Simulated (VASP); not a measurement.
The system is Sc2Si3Se.

```xyz
6
Lattice="5.6010 0.0000 0.0000 -2.8005 4.8506 0.0000 0.0000 0.0000 4.1368" Properties=species:S:1:pos:R:3 pbc="T T T"
Sc    2.8005    1.6169    2.0525
Sc    0.0000    3.2337    2.0525
Si   -1.4002    2.4253    4.1162
Si    2.8005    0.0000    4.1162
Si    1.4002    2.4253    4.1162
Se    0.0000    0.0000    0.7969
```

The cell was generated, and may not be a known phase.

```yaml
Program: VASP 6.6.1
Task: relaxation of cell and atoms
Functional: PBE
Potentials_or_basis: VASP PAW PBE potentials, release 64 (Sc_sv, Si, Se)
Cutoff: 600 eV
k_mesh: 6 × 6 × 4
Occupations: gaussian, width 0.1 eV
Spin: no spin polarisation
```

At the start: pressure 9.1 GPa; volume 18.73 Å³/atom.

**Question.** How do energy, volume and symmetry change on relaxing?

**Answer.** Over 32 steps the energy falls by 168.4 meV/atom and the volume is 18.84 Å³/atom (+0.6 %); space group P6mm (No. 183, to 0.1 Å) before, P6/mmm (No. 191, to 0.1 Å).

Step by step:
| step | energy change (eV) | largest force (eV/Å) | pressure (GPa) | volume (Å³) |
| --- | --- | --- | --- | --- |
| 1 | 0.0000 | 0.3951 | 9.08 | 112.39 |
| 2 | -0.3869 | 0.2935 | -4.92 | 130.27 |
| 3 | -0.4934 | 0.3093 | -1.25 | 124.05 |
| 4 | -0.5404 | 0.4603 | -0.64 | 122.02 |
| 5 | -0.5609 | 0.6295 | 0.21 | 119.67 |
| 6 | -0.5932 | 0.6625 | 0.12 | 119.11 |
| 7 | -0.6736 | 0.7560 | 0.04 | 117.38 |
| 8 | -0.7400 | 1.0732 | 0.85 | 113.80 |
| 9 | -0.7503 | 1.0546 | 0.86 | 113.70 |
| 10 | -0.7787 | 0.9983 | 0.89 | 113.39 |
| 11 | -0.8235 | 0.8999 | 1.04 | 112.78 |
| 12 | -0.8909 | 0.7542 | 1.51 | 111.51 |
| 13 | -0.7932 | 0.5072 | 3.36 | 108.83 |
| 14 | -0.9066 | 0.6728 | 1.80 | 110.89 |
| 15 | -0.9453 | 0.5060 | 0.72 | 112.27 |
| 16 | -0.9728 | 0.1625 | -1.30 | 115.30 |
| 17 | -0.9733 | 0.1955 | -1.08 | 114.91 |
| 18 | -0.9833 | 0.1603 | -0.43 | 114.09 |
| 19 | -0.9857 | 0.1579 | 0.09 | 113.46 |
| 20 | -0.9867 | 0.1526 | 0.05 | 113.53 |
| 21 | -0.9892 | 0.1381 | -0.08 | 113.75 |
| 22 | -0.9923 | 0.1183 | -0.34 | 114.17 |
| 23 | -0.9931 | 0.1036 | -0.83 | 115.02 |
| 24 | -0.9936 | 0.1036 | -0.82 | 114.98 |
| 25 | -0.9950 | 0.1007 | -0.74 | 114.87 |
| 26 | -0.9975 | 0.0912 | -0.59 | 114.65 |
| 27 | -1.0005 | 0.0542 | -0.27 | 114.22 |
| 28 | -0.9966 | 0.0445 | 0.43 | 113.35 |
| 29 | -1.0009 | 0.0357 | -0.12 | 114.03 |
| 30 | -1.0030 | 0.0317 | -0.10 | 113.93 |
| 31 | -1.0079 | 0.0220 | -0.03 | 113.64 |
| 32 | -1.0103 | 0.0061 | 0.17 | 113.05 |

Final structure:
```yaml
crystal:
  lattice:
    - [5.19546, 0.00000, 0.00000]
    - [-2.59773, 4.49940, 0.00000]
    - [0.00000, 0.00000, 4.83596]
  atoms:
    - { symbol: Sc, position: [0.66667, 0.33333, 0.44498] }
    - { symbol: Sc, position: [0.33333, 0.66667, 0.44498] }
    - { symbol: Si, position: [0.00000, 0.50000, 0.94513] }
    - { symbol: Si, position: [0.50000, 0.00000, 0.94513] }
    - { symbol: Si, position: [0.50000, 0.50000, 0.94513] }
    - { symbol: Se, position: [0.00000, 0.00000, 0.44464] }
```

Caveat: the k points lie up to 0.32 Å⁻¹ apart in the final cell, too coarse for converged energies and pressures of a metal; a cell axis changed by over 15 % at a fixed basis, so the end point is rough.

The PBE cell relaxation behind this (6 atoms in its input) took 44 min of wall time on one MPI rank of Intel Xeon 8259CL. Command: `mpirun -np 1 vasp_std > vasp.out`. The host was shared with other jobs, which can slow a run.
